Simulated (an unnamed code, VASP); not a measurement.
# Two plane-wave programs on Ti

```
Ti
1.0
     0.00000    2.87802    2.87802
     2.87802    0.00000    2.87802
     2.87802    2.87802    0.00000
Ti
2
Direct
  0.12500 0.12500 0.12500
  0.87500 0.87500 0.87500
```

Alike in both runs: task relaxation of cell and atoms; functional r2SCAN; k mesh 10 × 10 × 10; occupations fermi-dirac, width 0.05 eV; collinear spin.

```csv
,VASP,unnamed code
version,VASP 6.6.1,unnamed code
potentials or method,"VASP PAW PBE potentials, release 64 (Ti_sv), cutoff 600 eV","plane waves (500 eV) with PAW, scalar-relativistic"
valence electrons in the cell,24,24
```

|  | VASP | unnamed code | unnamed code less VASP |
| --- | --- | --- | --- |
| net moment per atom (μB) | 2.78 | 2.75 | -0.024 |
| size of the moment on the site where the two differ most (μB) | 2.06 | 1.94 | -0.113 |
| relaxed volume (Å³/atom) | 28.74 | 28.62 | -0.123 |
| relaxed length of the cell vector where the two differ most in proportion (Å) | 4.332 | 4.326 | -0.0062 |

VASP's potentials were made for PBE, not for r2SCAN. Site moments also hang on the region over which each program counts them.

Noted on VASP's run: the volume moved by over 15 %.

Run times:

- unnamed code: 89 s of wall time on 2 threads of an AMD EPYC 7571, started by `dft run input.yaml --threads 2 --pin off --max-ram 6144MiB --backend cpu --events-out ev --progress --plain --runs-dir out`.

Each time is that of a single run on a host shared with other jobs, which can slow it. The unnamed code's time covers its whole relaxation, of 5 steps. The unnamed code was a development build.
